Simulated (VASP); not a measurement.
# CdH6 (Pm-3m) in VASP: notebook

Runs on CdH6. Level: PBE. Tasks: single point, relaxation of cell and atoms.

Program: VASP 6.6.1. These are calculated values, not measurements. Logs are shortened: lines on timing, memory, paths and dates and some standing lists are left out, and cuts for length are marked.

## (1) The cell of the first run

It takes space group Pm-3m (No. 221, cubic). Conventional cell: a = 5.954 Å, b = 5.954 Å, c = 5.954 Å, α = 90.00°, β = 90.00°, γ = 90.00°. Within 5.5 Å of Cd (site symmetry m-3m) lie 24 H at 4.23 Å. Within 1.0 Å of H (site symmetry 4mm) lie 1 H at 0.75 Å.

The cell was generated, and may not be a known phase.

## (2) Single point, PBE

INCAR

```
PREC = Accurate ; ENCUT = 520
EDIFF = 1E-6 ; ISMEAR = 0
SIGMA = 0.02 ; LREAL = False
LASPH = True ; NELM = 80
ALGO = Normal ; ISIF = 2
LWAVE = False ; LCHARG = False
GGA = PE ; NBANDS = 18
```

KPOINTS

```
Automatic mesh
0
Gamma
  4 4 4
```

POSCAR

```
CdH6
1.0
    5.9541879076      0.0000000000      0.0000000000
    0.0000000000      5.9541879076      0.0000000000
    0.0000000000      0.0000000000      5.9541879076
Cd H
1 6
Direct
    0.0000000000      0.0000000000      0.0000000000
    0.9369926700      0.5000000000      0.5000000000
    0.0630073300      0.5000000000      0.5000000000
    0.5000000000      0.5000000000      0.9369926700
    0.5000000000      0.5000000000      0.0630073300
    0.5000000000      0.0630073300      0.5000000000
    0.5000000000      0.9369926700      0.5000000000
```

Potentials or basis: VASP PAW PBE potentials, release 64 (Cd, H).

Launch:

```
cat potpaw_PBE.64/Cd/POTCAR potpaw_PBE.64/H/POTCAR > POTCAR
mpirun -np 1 vasp_std > vasp.out
```

OUTCAR:

```text
PREC = Accurate
   ENCUT = 520
   EDIFF = 1E-6
   ISMEAR = 0
   LREAL = False
   LASPH = True
   NELM = 80
   ISIF = 2
   GGA = PE

 ion  position               nearest neighbor table
   1  0.000  0.000  0.000-
   2  0.937  0.500  0.500-   3 0.75
   3  0.063  0.500  0.500-   2 0.75
   4  0.500  0.500  0.937-   5 0.75
   5  0.500  0.500  0.063-   4 0.75
   6  0.500  0.063  0.500-   7 0.75
   7  0.500  0.937  0.500-   6 0.75

  LATTYP: Found a simple cubic cell.
 ALAT       =     5.9541879076

  Lattice vectors:

 A1 = (   5.9541879076,   0.0000000000,   0.0000000000)
 A2 = (   0.0000000000,   5.9541879076,   0.0000000000)
 A3 = (   0.0000000000,   0.0000000000,   5.9541879076)

Analysis of symmetry for initial positions (statically):
=====================================================================
 Subroutine PRICEL returns:
 Original cell was already a primitive cell.

 Routine SETGRP: Setting up the symmetry group for a
 simple cubic supercell.

 Subroutine GETGRP returns: Found 48 space group operations
 (whereof 48 operations were pure point group operations)
 out of a pool of 48 trial point group operations.

The static configuration has the point symmetry O_h .

Analysis of symmetry for dynamics (positions and initial velocities):
=====================================================================
 Subroutine PRICEL returns:
 Original cell was already a primitive cell.

 Routine SETGRP: Setting up the symmetry group for a
 simple cubic supercell.

 Subroutine GETGRP returns: Found 48 space group operations
 (whereof 48 operations were pure point group operations)
 out of a pool of 48 trial point group operations.

The dynamic configuration has the point symmetry O_h .

 Subroutine INISYM returns: Found 48 space group operations
 (whereof 48 operations are pure point group operations),
 and found     1 'primitive' translations

----------------------------------------------------------------------------------------

                                     Primitive cell

  volume of cell :     211.0900

  direct lattice vectors                    reciprocal lattice vectors
     5.954187908  0.000000000  0.000000000     0.167949016  0.000000000  0.000000000
     0.000000000  5.954187908  0.000000000     0.000000000  0.167949016  0.000000000
     0.000000000  0.000000000  5.954187908     0.000000000  0.000000000  0.167949016

  length of vectors
     5.954187908  5.954187908  5.954187908     0.167949016  0.167949016  0.167949016

  position of ions in fractional coordinates (direct lattice)
     0.000000000  0.000000000  0.000000000
     0.936992670  0.500000000  0.500000000
     0.063007330  0.500000000  0.500000000
     0.500000000  0.500000000  0.936992670
     0.500000000  0.500000000  0.063007330
     0.500000000  0.063007330  0.500000000
     0.500000000  0.936992670  0.500000000

  ion indices of the primitive-cell ions
   primitive index   ion index
                 1           1
                 2           2
                 3           3
                 4           4
                 5           5
                 6           6
                 7           7

----------------------------------------------------------------------------------------

 KPOINTS: Automatic mesh

Automatic generation of k-mesh.
 Grid dimensions read from file:
 generate k-points for:    4    4    4

 Generating k-lattice:

  Cartesian coordinates                     Fractional coordinates (reciprocal lattice)
     0.041987254  0.000000000  0.000000000     0.250000000  0.000000000  0.000000000
     0.000000000  0.041987254  0.000000000     0.000000000  0.250000000  0.000000000
     0.000000000  0.000000000  0.041987254     0.000000000  0.000000000  0.250000000

  Length of vectors
     0.041987254  0.041987254  0.041987254

  Shift w.r.t. Gamma in fractional coordinates (k-lattice)
     0.000000000  0.000000000  0.000000000

 Subroutine IBZKPT returns following result:
 ===========================================

 Found     10 irreducible k-points:

 Following reciprocal coordinates:
            Coordinates               Weight
  0.000000  0.000000  0.000000      1.000000
  0.250000  0.000000  0.000000      6.000000
  0.500000  0.000000  0.000000      3.000000
  0.250000  0.250000  0.000000     12.000000
  0.500000  0.250000  0.000000     12.000000
  0.500000  0.500000  0.000000      3.000000
  0.250000  0.250000  0.250000      8.000000
  0.500000  0.250000  0.250000     12.000000
  0.500000  0.500000  0.250000      6.000000
  0.500000  0.500000  0.500000      1.000000
   k-points           NKPTS =     10   k-points in BZ     NKDIM =     10   number of bands    NBANDS=     18
   number of dos      NEDOS =    301   number of ions     NIONS =      7
   total plane-waves  NPLWV = 110592
   dimension x,y,z NGX =    48 NGY =   48 NGZ =   48
   dimension x,y,z NGXF=    96 NGYF=   96 NGZF=   96
   ions per type =               1   6
   NGX,Y,Z   is equivalent  to a cutoff of  13.40, 13.40, 13.40 a.u.
   NGXF,Y,Z  is equivalent  to a cutoff of  26.80, 26.80, 26.80 a.u.
 SYSTEM =  unknown system
   PREC   = accura    normal or accurate (medium, high low for compatibility)
   ISTART =      0    job   : 0-new  1-cont  2-samecut
   ICHARG =      2    charge: 1-file 2-atom 10-const
   ISPIN  =      1    spin polarized calculation?
   LNONCOLLINEAR =      F non collinear calculations
   LSORBIT =      F    spin-orbit coupling
   LASPH  =      T    aspherical Exc in radial PAW
   ENCUT  =  520.0 eV  38.22 Ry    6.18 a.u.  11.07 11.07 11.07*2*pi/ulx,y,z
   NELM   =     80;   NELMIN=  2; NELMDL= -5     # of ELM steps
   EDIFF  = 0.1E-05   stopping-criterion for ELM
   LREAL  =      F    real-space projection
   EDIFFG = 0.1E-04   stopping-criterion for IOM
   NSW    =      0    number of steps for IOM
   IBRION =     -1    ionic relax: 0-MD 1-quasi-New 2-CG
   NFREE  =      0    steps in history (QN), initial steepest desc. (CG)
   ISIF   =      2    stress and relaxation
   ISYM   =      2    0-nonsym 1-usesym 2-fastsym
   POTIM  = 0.5000    time-step for ionic-motion
   TEBEG  =    0.0;   TEEND  =   0.0 temperature during run
   PSTRESS=    0.0 pullay stress
   NELECT =      18.0000    total number of electrons
   NUPDOWN=      -1.0000    fix difference up-down
   EMIN   =  10.00;   EMAX   =-10.00  energy-range for DOS
   EFERMI =   0.00;   METHOD = LEGACY
   ISMEAR =     0;   SIGMA  =   0.02  broadening in eV -4-tet -1-fermi 0-gaus
   EFERMI_NEDOS =   21; number of points for ismear=-14 and -15
   IALGO  =     38    algorithm
   IMIX   =      4    mixing-type and parameters
     AMIX     =   0.40;   BMIX     =  1.00
     AMIX_MAG =   1.60;   BMIX_MAG =  1.00
  volume/ion in A,a.u.               =      30.16       203.50
  Fermi-wavevector in a.u.,A,eV,Ry     =   0.720570  1.361681  7.064442  0.519222
  Thomas-Fermi vector in A             =   1.810056
   LORBIT       =      0    0 simple, 1 ext, 2 COOP (PROOUT), +10 PAW based schemes
   GGA     = PE    functional components
   LHFCALC =     F    Hartree Fock is set to
   AEXX    =    0.0000 exact exchange contribution
   IVDW    =     0    specifies the selected vdW correction
   LEPSILON=     F    determine dielectric tensor
   LRPA    =     F    only Hartree local field effects (RPA)
 non-spin polarized calculation
 Gauss-broadening in eV      SIGMA  =   0.02
  energy-cutoff  :      520.00
  volume of cell :      211.09
 maximum number of plane-waves:      5716
 NGX is ok and might be reduce to    48

 number of electron      18.0000013 magnetization

 Free energy of the ion-electron system (eV)
  ---------------------------------------------------
  ext. energy  EPLUGINS =         0.00000000
  ---------------------------------------------------
  free energy    TOTEN  =       -20.37984907 eV

  energy without entropy =      -20.37984907  energy(sigma->0) =      -20.37984907

 E-fermi :  -4.0747     XC(G=0):  -4.4768

 val. band max:       -4.2013958643   @ k =   0.5000   0.5000   0.5000
 cond. band min:      -0.4374380518   @ k =   0.5000   0.5000   0.5000
 fundamental gap:      3.7639578125
 Fermi energy:        -4.0746914683

 k-point     1 :       0.0000    0.0000    0.0000
  band No.  band energies     occupation
      1     -10.4547      2.00000
      2     -10.4547      2.00000
      3     -10.4502      2.00000
      4     -10.4502      2.00000
      5     -10.4502      2.00000
      6      -9.5104      2.00000
[... 10 lines left out ...]
     17       3.7984      0.00000
     18       3.7984      0.00000

 k-point     2 :       0.2500    0.0000    0.0000
  band No.  band energies     occupation
      1     -10.4539      2.00000
      2     -10.4529      2.00000
      3     -10.4507      2.00000
      4     -10.4507      2.00000
      5     -10.4502      2.00000
      6      -9.4622      2.00000
[... 10 lines left out ...]
     17       3.2703      0.00000
     18       4.6535      0.00000

 k-point     3 :       0.5000    0.0000    0.0000
  band No.  band energies     occupation
      1     -10.4531      2.00000
      2     -10.4512      2.00000
      3     -10.4512      2.00000
      4     -10.4510      2.00000
      5     -10.4501      2.00000
      6      -9.3831      2.00000
[... 10 lines left out ...]
     17       2.9630      0.00000
     18       5.0235      0.00000

 k-point     4 :       0.2500    0.2500    0.0000
  band No.  band energies     occupation
      1     -10.4530      2.00000
      2     -10.4519      2.00000
      3     -10.4515      2.00000
      4     -10.4507      2.00000
      5     -10.4507      2.00000
      6      -9.4190      2.00000
[... 81 lines left out ...]
      4     -10.4506      2.00000
      5     -10.4492      2.00000
      6      -9.3177      2.00000
[... 10 lines left out ...]
     17       4.2998      0.00000
     18       4.4316      0.00000

 k-point     9 :       0.5000    0.5000    0.2500
  band No.  band energies     occupation
      1     -10.4555      2.00000
      2     -10.4533      2.00000
      3     -10.4533      2.00000
      4     -10.4498      2.00000
      5     -10.4481      2.00000
      6      -9.2566      2.00000
[... 10 lines left out ...]
     17       4.0341      0.00000
     18       4.3826      0.00000

 k-point    10 :       0.5000    0.5000    0.5000
  band No.  band energies     occupation
      1     -10.4554      2.00000
      2     -10.4554      2.00000
      3     -10.4554      2.00000
      4     -10.4481      2.00000
      5     -10.4481      2.00000
      6      -9.2500      2.00000
[... 10 lines left out ...]
     17       4.4174      0.00000
     18       4.4174      0.00000

------------------------ aborting loop because EDIFF is reached ----------------------------------------

  FORCE on cell =-STRESS in cart. coord.  units (eV):
  Direction    XX          YY          ZZ          XY          YZ          ZX
  --------------------------------------------------------------------------------------
  -------------------------------------------------------------------------------------
  Total       -0.0616106     -0.0616106     -0.0616106      0.0000000     -0.0000000     -0.0000000
  in kB       -0.4676258     -0.4676258     -0.4676258      0.0000000     -0.0000000     -0.0000000
  external PRESSURE =      -0.4676258 kB  Pullay stress =       0.0000000 kB

 VOLUME and BASIS-vectors are now :
 -----------------------------------------------------------------------------
  energy-cutoff  :      520.00
  volume of cell :      211.09
      direct lattice vectors                 reciprocal lattice vectors
     5.954187908  0.000000000  0.000000000     0.167949016  0.000000000  0.000000000
     0.000000000  5.954187908  0.000000000     0.000000000  0.167949016  0.000000000
     0.000000000  0.000000000  5.954187908     0.000000000  0.000000000  0.167949016

 POSITION                                       TOTAL-FORCE (eV/Angst)
 -----------------------------------------------------------------------------------
      0.00000      0.00000      0.00000         0.000000      0.000000      0.000000
      5.57903      2.97709      2.97709         0.013591      0.000000     -0.000000
      0.37516      2.97709      2.97709        -0.013591     -0.000000      0.000000
      2.97709      2.97709      5.57903         0.000000      0.000000      0.013591
      2.97709      2.97709      0.37516        -0.000000     -0.000000     -0.013591
      2.97709      0.37516      2.97709        -0.000000     -0.013591     -0.000000
      2.97709      5.57903      2.97709         0.000000      0.013591      0.000000
 -----------------------------------------------------------------------------------
    total drift:                                0.000000      0.000000      0.000000

  FREE ENERGIE OF THE ION-ELECTRON SYSTEM (eV)
  ---------------------------------------------------
  free  energy   TOTEN  =       -20.3798490701 eV

  energy  without entropy=      -20.3798490701  energy(sigma->0) =      -20.37984907
```

It took 39 s on 1 thread of Oxide Virtual Turin-like, shared host; peak memory 0.28 GiB.

What came out:

```
Free energy            : -20.3798 eV
Pressure               : 0.0 GPa
Largest force          : 0.014 eV/Å
Band gap on the k mesh : 3.76 eV
```

Forces in eV/Å, atoms in the order of the input:
```
Cd   0.000  0.000  0.000
H    0.014  0.000  0.000
H   -0.014  0.000  0.000
H    0.000  0.000  0.014
H    0.000  0.000 -0.014
H    0.000 -0.014  0.000
H    0.000  0.014  0.000
```

Levels at points of the mesh, in eV from the valence-band top:
```csv
k point,band 7,band 8,band 9,band 10,band 11,band 12
"(0.00, 0.00, 0.00)",-4.95,-4.95,-0.20,4.44,4.44,4.44
"(0.50, 0.00, 0.00)",-5.07,-4.95,-0.22,4.02,4.98,4.98
"(0.50, 0.50, 0.00)",-5.06,-5.06,-0.16,3.99,3.99,4.53
"(0.50, 0.50, 0.50)",-5.05,-5.05,0.00,3.76,3.76,3.76
```

A k mesh can miss the band edges.

## (3) Relaxation of cell and atoms, PBE

INCAR

```
SYSTEM = CdH6
PREC = Accurate
ENCUT = 600
EDIFF = 1E-7
ISMEAR = 0
SIGMA = 0.02
LREAL = .False.
LASPH = .True.
NELM = 60
ALGO = Normal
ISIF = 3
LWAVE = .False.
LCHARG = .False.
GGA = PE
IBRION = 2
NSW = 100
EDIFFG = -0.01
```

KPOINTS

```
regular mesh
0
Gamma
  4 4 4
  0 0 0
```

POSCAR is that of step 2.

Potentials or basis: VASP PAW PBE potentials, release 64 (Cd, H).

Launch:

```
cat potpaw_PBE.64/Cd/POTCAR potpaw_PBE.64/H/POTCAR > POTCAR
mpirun -np 1 vasp_std > vasp.out
```

OUTCAR:

```text
SYSTEM = CdH6
   PREC = Accurate
   ENCUT = 600
   EDIFF = 1E-7
   ISMEAR = 0
   LREAL = .False.
   LASPH = .True.
   NELM = 60
   ISIF = 3
   GGA = PE
   IBRION = 2
   NSW = 100
   EDIFFG = -0.01

 ion  position               nearest neighbor table
   1  0.000  0.000  0.000-
   2  0.937  0.500  0.500-   3 0.75
   3  0.063  0.500  0.500-   2 0.75
   4  0.500  0.500  0.937-   5 0.75
   5  0.500  0.500  0.063-   4 0.75
   6  0.500  0.063  0.500-   7 0.75
   7  0.500  0.937  0.500-   6 0.75

  LATTYP: Found a simple cubic cell.
 ALAT       =     5.9541879076

  Lattice vectors:

 A1 = (   5.9541879076,   0.0000000000,   0.0000000000)
 A2 = (   0.0000000000,   5.9541879076,   0.0000000000)
 A3 = (   0.0000000000,   0.0000000000,   5.9541879076)

Analysis of symmetry for initial positions (statically):
=====================================================================
 Subroutine PRICEL returns:
 Original cell was already a primitive cell.

 Routine SETGRP: Setting up the symmetry group for a
 simple cubic supercell.

[... 152 lines left out ...]

--------------------------------------- Ionic step        1  -------------------------------------------

 number of electron      18.0000013 magnetization

 Free energy of the ion-electron system (eV)
  ---------------------------------------------------
  ext. energy  EPLUGINS =         0.00000000
  ---------------------------------------------------
  free energy    TOTEN  =       -20.38478066 eV

  energy without entropy =      -20.38478066  energy(sigma->0) =      -20.38478066

------------------------ aborting loop because EDIFF is reached ----------------------------------------

  FORCE on cell =-STRESS in cart. coord.  units (eV):
  Direction    XX          YY          ZZ          XY          YZ          ZX
  --------------------------------------------------------------------------------------
  -------------------------------------------------------------------------------------
  Total       -0.0173200     -0.0173200     -0.0173200     -0.0000000      0.0000000      0.0000000
  in kB       -0.1314594     -0.1314594     -0.1314594     -0.0000000      0.0000000      0.0000000
  external PRESSURE =      -0.1314594 kB  Pullay stress =       0.0000000 kB
[... 69 lines left out ...]
--------------------------------------- Ionic step        3  -------------------------------------------

 number of electron      18.0000013 magnetization

 Free energy of the ion-electron system (eV)
  ---------------------------------------------------
  ext. energy  EPLUGINS =         0.00000000
  ---------------------------------------------------
  free energy    TOTEN  =       -20.38479952 eV

  energy without entropy =      -20.38479952  energy(sigma->0) =      -20.38479952

 E-fermi :  -4.1138     XC(G=0):  -4.4757

 val. band max:       -4.2016463717   @ k =   0.5000   0.5000   0.5000
 cond. band min:      -0.4370651829   @ k =   0.5000   0.5000   0.5000
 fundamental gap:      3.7645811888
 Fermi energy:        -4.1137533319

 k-point     1 :       0.0000    0.0000    0.0000
  band No.  band energies     occupation
      1     -10.4557      2.00000
      2     -10.4557      2.00000
      3     -10.4512      2.00000
      4     -10.4512      2.00000
      5     -10.4512      2.00000
      6      -9.5133      2.00000
      7      -9.1562      2.00000
      8      -9.1562      2.00000
      9      -4.4049      2.00000
     10       0.2374      0.00000
     11       0.2374      0.00000
     12       0.2374      0.00000
     13       2.5023      0.00000
[... 176 lines left out ...]
  FREE ENERGIE OF THE ION-ELECTRON SYSTEM (eV)
  ---------------------------------------------------
  free  energy   TOTEN  =       -20.3847995158 eV

  energy  without entropy=      -20.3847995158  energy(sigma->0) =      -20.38479952

 reached required accuracy - stopping structural energy minimisation
```

OSZICAR:

```text
N       E                     dE             d eps       ncg     rms          rms(c)
DAV:   1     0.829252590565E+02    0.82925E+02   -0.70111E+03   260   0.114E+03
DAV:   2    -0.164351770894E+02   -0.99360E+02   -0.95477E+02   298   0.236E+02
DAV:   3    -0.223814922299E+02   -0.59463E+01   -0.59310E+01   310   0.676E+01
[... 20 lines left out ...]
DAV:   1    -0.203848167509E+02   -0.13311E-03   -0.19112E-03   280   0.367E-01    0.305E-02
DAV:   2    -0.203848029884E+02    0.13762E-04   -0.43184E-05   260   0.711E-02    0.123E-02
DAV:   3    -0.203848003863E+02    0.26021E-05   -0.47389E-06   270   0.181E-02    0.683E-03
DAV:   4    -0.203847995568E+02    0.82945E-06   -0.94631E-07   260   0.680E-03    0.637E-04
DAV:   5    -0.203847995158E+02    0.41074E-07   -0.46976E-08   180   0.178E-03
   3 F= -.20384800E+02 E0= -.20384800E+02  d E =-.188513E-04
```

It took 85 s on 1 thread of Oxide Virtual Turin-like, shared host; peak memory 0.3 GiB.

Results:

| Item | Value |
| --- | --- |
| Free energy | -20.3848 eV |
| Relaxed volume | 30.15 Å³/atom |
| Relaxed cell | a = 5.954 Å, b = 5.954 Å, c = 5.954 Å, α = 90.00°, β = 90.00°, γ = 90.00° |
| Space group after relaxing (to 0.1 Å) | Pm-3m (No. 221) |
| Energy gained by relaxing | 0.0 meV/atom |
| Ionic steps | 3 |
| Pressure after relaxing | 0.0 GPa |
| Band gap on the k mesh | 3.76 eV |

Final structure:
```yaml
crystal:
  lattice:
    - [5.95398, 0.00000, 0.00000]
    - [0.00000, 5.95398, 0.00000]
    - [0.00000, 0.00000, 5.95398]
  atoms:
    - { symbol: Cd, position: [0.00000, 0.00000, 0.00000] }
    - { symbol: H, position: [0.93704, 0.50000, 0.50000] }
    - { symbol: H, position: [0.06296, 0.50000, 0.50000] }
    - { symbol: H, position: [0.50000, 0.50000, 0.93704] }
    - { symbol: H, position: [0.50000, 0.50000, 0.06296] }
    - { symbol: H, position: [0.50000, 0.06296, 0.50000] }
    - { symbol: H, position: [0.50000, 0.93704, 0.50000] }
```

A k mesh can miss the band edges.
